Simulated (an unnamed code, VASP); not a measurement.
**KGeIr: VASP beside the unnamed code**

```xyz
3
Lattice="4.7207 0.0000 0.0000 0.0000 4.7207 0.0000 0.0000 0.0000 28.8569" Properties=species:S:1:pos:R:3 pbc="T T T"
K     0.0000    0.0000    7.9660
Ge    2.3603    2.3603    9.9194
Ir    2.3603    2.3603    7.7406
```

Alike in both runs: functional PBE; k mesh 8 × 8 × 1; occupations gaussian, width 0.01 eV; no spin polarisation.

The unnamed code relaxed the structure, and its values are those at the end. VASP's run is a single point on that final structure, the one shown.

|  | VASP | unnamed code |
| --- | --- | --- |
| version | VASP 6.6.1 | unnamed code |
| potentials or method | VASP PAW PBE potentials, release 64 (K_sv, Ge_d, Ir_sv_GW) | scalar-relativistic, plane waves, PAW |
| plane-wave cutoff (eV) | 420 | 420 |
| valence electrons in the cell | 40 | 40 |

VASP gave:

```
gap on the k mesh at the Fermi level (eV) : 0.13
least direct gap on the mesh (eV)         : 0.19
```

Task: What did the unnamed code give for the same quantities?

Result: gap on the k mesh at the Fermi level (eV): 0.13; least direct gap on the mesh (eV): 0.20.

The functional is the same, so the differences come from potentials, cutoffs and numerics.

Spin-orbit coupling is off throughout.

Run times:

- unnamed code: 89 s of wall time on 1 thread of an Arm Neoverse V2, started by `dft run input.yaml --threads 1 --pin off --max-ram 2048MiB --backend cpu --events-out ev --progress --plain --runs-dir out`.

Each time is that of a single run on a shared host, so it is rough. The unnamed code's time covers its whole relaxation, of 4 steps. The unnamed code was a development build. These times show the scale of the cost.
